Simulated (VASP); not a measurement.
# MgF2 (Pa-3) in VASP: notebook, part 2 of 2

VASP 6.6.1.

### 4 Single point, PBE+D3(BJ)

Input file INCAR:

```
SYSTEM = MgF2
PREC     = Accurate       ! precision mode
ENCUT    = 750            ! plane-wave cutoff, eV
EDIFF    = 1E-6           ! SCF threshold, eV
ISMEAR   = 0              ! smearing method
SIGMA    = 0.1            ! smearing width, eV
LREAL    = .False.        ! projectors in reciprocal space
LASPH    = .True.         ! aspherical terms in the spheres
NELM     = 120            ! most SCF steps
ALGO     = Normal         ! electronic algorithm
ISIF     = 2              ! what is computed and relaxed
LWAVE    = .False.        ! write WAVECAR
LCHARG   = .False.        ! write CHGCAR
GGA      = PE             ! functional
IVDW     = 12             ! dispersion correction
NBANDS   = 60             ! bands
GGA_COMPAT= .False.
```

Input file KPOINTS:

```
Automatic mesh
0
Gamma
  4 4 4
  0 0 0
```

Input file POSCAR:

```
MgF2
1.0
    5.0123390000      0.0000000000      0.0000000000
    0.0000000000      5.0123390000      0.0000000000
    0.0000000000      0.0000000000      5.0123390000
Mg F
4 8
Direct
    0.0000000000      0.5000000000      0.5000000000
    0.5000000000      0.5000000000      0.0000000000
    0.5000000000      0.0000000000      0.5000000000
    0.0000000000      0.0000000000      0.0000000000
    0.3399270000      0.1600730000      0.8399270000
    0.1600730000      0.8399270000      0.3399270000
    0.8399270000      0.3399270000      0.1600730000
    0.6600730000      0.6600730000      0.6600730000
    0.3399270000      0.3399270000      0.3399270000
    0.1600730000      0.6600730000      0.8399270000
    0.8399270000      0.1600730000      0.6600730000
    0.6600730000      0.8399270000      0.1600730000
```

Potentials or basis: VASP PAW PBE potentials, release 64 (Mg_sv, F).

Run with:

```console
> cat potpaw_PBE.64/Mg_sv/POTCAR potpaw_PBE.64/F/POTCAR > POTCAR
> mpirun -np 1 vasp_std > vasp.out
```

OUTCAR:

```text
SYSTEM = MgF2
   PREC = Accurate
   ENCUT = 750
   EDIFF = 1E-6
   ISMEAR = 0
   LREAL = .False.
   LASPH = .True.
   NELM = 120
   ISIF = 2
   GGA = PE
   IVDW = 12
 IVDW          = 12

 ion  position               nearest neighbor table
   1  0.000  0.500  0.500-   7 2.05  10 2.05   8 2.05   9 2.05   6 2.05  11 2.05
   2  0.500  0.500  0.000-   8 2.05   9 2.05   5 2.05   7 2.05  10 2.05  12 2.05
   3  0.500  0.000  0.500-   5 2.05  12 2.05   8 2.05   9 2.05  11 2.05   6 2.05
   4  0.000  0.000  0.000-   6 2.05  11 2.05   7 2.05  10 2.05   5 2.05  12 2.05
[... 916 lines left out ...]
 -----------------------------------------------------------------------------
  energy-cutoff  :      750.00
  volume of cell :      125.93
      direct lattice vectors                 reciprocal lattice vectors
     5.012339000  0.000000000  0.000000000     0.199507655  0.000000000  0.000000000
     0.000000000  5.012339000  0.000000000     0.000000000  0.199507655  0.000000000
     0.000000000  0.000000000  5.012339000     0.000000000  0.000000000  0.199507655

 POSITION                                       TOTAL-FORCE (eV/Angst)
 -----------------------------------------------------------------------------------
      0.00000      2.50617      2.50617         0.000000      0.000000     -0.000000
      2.50617      2.50617      0.00000         0.000000      0.000000     -0.000000
      2.50617      0.00000      2.50617         0.000000      0.000000     -0.000000
      0.00000      0.00000      0.00000         0.000000      0.000000     -0.000000
      1.70383      0.80234      4.21000         0.001091     -0.001091      0.001091
      0.80234      4.21000      1.70383        -0.001091      0.001091      0.001091
      4.21000      1.70383      0.80234         0.001091      0.001091     -0.001091
      3.30851      3.30851      3.30851        -0.001091     -0.001091     -0.001091
      1.70383      1.70383      1.70383         0.001091      0.001091      0.001091
      0.80234      3.30851      4.21000        -0.001091     -0.001091      0.001091
      4.21000      0.80234      3.30851         0.001091     -0.001091     -0.001091
      3.30851      4.21000      0.80234        -0.001091      0.001091     -0.001091
 -----------------------------------------------------------------------------------
    total drift:                                0.000000      0.000000     -0.000000

  FREE ENERGIE OF THE ION-ELECTRON SYSTEM (eV)
  ---------------------------------------------------
  free  energy   TOTEN  =       -64.0428253562 eV

  energy  without entropy=      -64.0428253562  energy(sigma->0) =      -64.04282536
```

OSZICAR:

```text
N       E                     dE             d eps       ncg     rms          rms(c)
DAV:   1     0.130086948250E+04    0.13009E+04   -0.74614E+04  1328   0.236E+03
DAV:   2     0.336756421496E+02   -0.12672E+04   -0.12351E+04  1476   0.637E+02
DAV:   3    -0.568594900922E+02   -0.90535E+02   -0.90007E+02  1736   0.159E+02
DAV:   4    -0.667004236534E+02   -0.98409E+01   -0.97573E+01  2056   0.374E+01
DAV:   5    -0.674355018410E+02   -0.73508E+00   -0.73484E+00  1648   0.795E+00    0.171E+01
DAV:   6    -0.621280214457E+02    0.53075E+01   -0.18637E+01  1568   0.197E+01    0.648E+00
DAV:   7    -0.621727023804E+02   -0.44681E-01   -0.87762E-01  1724   0.381E+00    0.354E+00
DAV:   8    -0.622060906461E+02   -0.33388E-01   -0.19168E-01  1544   0.271E+00    0.527E-01
DAV:   9    -0.622064194595E+02   -0.32881E-03   -0.45489E-02  1672   0.966E-01    0.263E-01
DAV:  10    -0.622074726957E+02   -0.10532E-02   -0.51227E-03  1532   0.338E-01    0.382E-02
DAV:  11    -0.622074950147E+02   -0.22319E-04   -0.94430E-05  1608   0.491E-02    0.328E-02
DAV:  12    -0.622074823764E+02    0.12638E-04   -0.51908E-05  1512   0.414E-02    0.587E-03
DAV:  13    -0.622074829028E+02   -0.52642E-06   -0.24070E-06  1168   0.995E-03
   1 F= -.64042825E+02 E0= -.64042825E+02  d E =-.400494E-10
```

stdout:

```text
POSCAR found type information on POSCAR MgF
 POSCAR found :  2 types and      12 ions
 scaLAPACK will be used
 LDA part: xc-table for (Slater+PW92), standard interpolation
 POSCAR, INCAR and KPOINTS ok, starting setup
 FFT: planning ... GRIDC
 FFT: planning ... GRID_SOFT
 FFT: planning ... GRID
 WAVECAR not read
 entering main loop
```

It took 2.3 min on 1 thread of Intel Xeon Platinum 8259CL at 2.50GHz (Skylake/Cascade Lake), shared host; peak memory 0.37 GiB.

Results:

```yaml
Free_energy: -64.0428 eV
Pressure: -2.7 GPa
Band_gap_on_the_k_mesh: 6.72 eV
Dispersion_energy_per_atom: -0.153 eV
```

Levels at points of the mesh, in eV from the valence-band top:
```tsv
k point	band 44	band 45	band 46	band 47	band 48	band 49	band 50	band 51	band 52	band 53
(0.00, 0.00, 0.00)	-0.81	-0.26	0.00	0.00	0.00	6.72	12.38	12.38	12.38	13.16
(0.50, 0.00, 0.00)	-0.65	-0.28	-0.28	-0.06	-0.06	8.96	8.96	12.69	12.69	13.44
(0.50, 0.50, 0.00)	-0.83	-0.26	-0.26	-0.26	-0.26	10.50	10.50	10.50	10.50	13.41
(0.50, 0.50, 0.50)	-0.90	-0.47	-0.47	-0.47	-0.47	11.64	11.64	11.64	11.64	11.71
```

### 5 Single point, PBE+D3(BJ)

This run uses another cell than the first one, of 10.28 Å³/atom.

Input file INCAR:

```
SYSTEM = MgF2
PREC = Accurate ; ENCUT = 750
EDIFF = 1E-6 ; ISMEAR = 0
SIGMA = 0.02 ; LREAL = .False.
LASPH = .True. ; NELM = 120
ALGO = Normal ; ISIF = 2
LWAVE = .False. ; LCHARG = .True.
GGA = PE ; IVDW = 12
LELF = .True. ; LVHAR = .True.
NBANDS = 60 ; GGA_COMPAT = .False.
```

Input file KPOINTS:

```
Automatic mesh
0
Gamma
  6 6 6
  0 0 0
```

Input file POSCAR:

```
MgF2
1.0
    4.9784787761      0.0000000000      0.0000000000
    0.0000000000      4.9784787761      0.0000000000
    0.0000000000      0.0000000000      4.9784787761
Mg F
4 8
Direct
    0.0000000000      0.5000000000      0.5000000000
    0.5000000000      0.5000000000      0.0000000000
    0.5000000000      0.0000000000      0.5000000000
    0.0000000000      0.0000000000      0.0000000000
    0.3406677141      0.1593322859      0.8406677141
    0.1593322859      0.8406677141      0.3406677141
    0.8406677141      0.3406677141      0.1593322859
    0.6593322859      0.6593322859      0.6593322859
    0.3406677141      0.3406677141      0.3406677141
    0.1593322859      0.6593322859      0.8406677141
    0.8406677141      0.1593322859      0.6593322859
    0.6593322859      0.8406677141      0.1593322859
```

Run with:

```console
> cat potpaw_PBE.64/Mg_sv/POTCAR potpaw_PBE.64/F/POTCAR > POTCAR
> mpirun -np 1 vasp_std > vasp.out
```

Wall time 3.5 min (1 thread of AMD EPYC 7R13 (Zen 3), shared host); peak memory 0.43 GiB.

It converged, with:

- Free energy: -64.0553 eV
- Pressure: -0.6 GPa
- Band gap on the k mesh: 6.86 eV
- Dispersion energy per atom: -0.156 eV

Levels at points of the mesh, in eV from the valence-band top:
```tsv
k point	band 44	band 45	band 46	band 47	band 48	band 49	band 50	band 51	band 52	band 53
(0.00, 0.00, 0.00)	-0.84	-0.29	0.00	0.00	0.00	6.86	12.55	12.55	12.55	13.39
(0.50, 0.00, 0.00)	-0.68	-0.29	-0.29	-0.06	-0.06	9.13	9.13	12.88	12.88	13.59
(0.50, 0.50, 0.00)	-0.86	-0.27	-0.27	-0.27	-0.27	10.68	10.68	10.68	10.68	13.56
(0.50, 0.50, 0.50)	-0.94	-0.48	-0.48	-0.48	-0.48	11.85	11.85	11.85	11.85	11.86
```

### 6 Overview

| cell | k mesh | cutoff (eV) | smearing | mended | gap on the mesh (eV) | pressure (GPa) |
| --- | --- | --- | --- | --- | --- | --- |
| a = 5.012 Å, 12 atoms | 4 × 4 × 4 | 600 | gaussian 0.1 eV | - | 6.72 | -2.5 |
| a = 4.978 Å, 12 atoms | 6 × 6 × 6 | 600 | gaussian 0.02 eV | - | 6.87 | -0.4 |
| a = 5.012 Å, 12 atoms | 4 × 4 × 4 | 750 | gaussian 0.1 eV | yes | 6.72 | -2.7 |
| a = 4.978 Å, 12 atoms | 6 × 6 × 6 | 750 | gaussian 0.02 eV | yes | 6.86 | -0.6 |

Alike in all rows: task single point; level PBE+D3(BJ); potentials or basis VASP PAW PBE potentials, release 64 (Mg_sv, F); no spin polarisation.

Caveats: the cutoff is under 1.25 times the usual one of these potentials, so pressure, stress and relaxed cells hold a basis-set (Pulay) error (at least some runs).

Total energies depend on the potentials used, so only differences within one code and one set of settings carry meaning.
